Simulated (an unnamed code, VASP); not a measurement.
**One calculation of GaAs, two programs**

```
CELL_PARAMETERS angstrom
0.00000 2.80487 2.85604
2.80487 0.00000 2.85604
2.80487 2.80487 0.00000
ATOMIC_POSITIONS crystal
Ga 0.00000 0.00000 0.00000
As 0.25000 0.25000 0.25000
```

Change from the starting cell: strained cell.

Alike in both runs: task relaxation of the atoms; functional r2SCAN; k mesh 8 × 8 × 8; occupations gaussian, width 0.02 eV; no spin polarisation.

```csv
,VASP,unnamed code
version,VASP 6.6.1,unnamed code
potentials or method,"VASP PAW PBE potentials, release 64 (Ga_d, As)","scalar-relativistic, plane waves, PAW"
plane-wave cutoff (eV),500,500
valence electrons in the cell,18,28
```

```tsv
	VASP	unnamed code	unnamed code less VASP
gap on the k mesh at the Fermi level, each at its own relaxed structure (eV)	1.00	1.02	+0.020
```

VASP's potentials were made for PBE, not for r2SCAN. VASP's potentials hold 18 valence electrons a cell and the unnamed code's 28, so a difference there can come from the potentials and not from the codes. The unnamed code's warnings: stress scf threshold loose.

Noted on VASP's run: the relaxation stopped at its first step, so nothing moved.

How long it took:

- unnamed code: 5.2 s of wall time on 4 threads of an Intel Xeon Platinum 8259CL (Skylake/Cascade Lake), started by `dft run input.yaml --threads 4 --pin off --max-ram 8192MiB --backend cpu --events-out ev --progress --plain --runs-dir out`.

Each time is that of a single run on a host shared with other jobs, which can slow it. The unnamed code's time covers its whole relaxation. The unnamed code was a development build. These times show the scale of the cost.
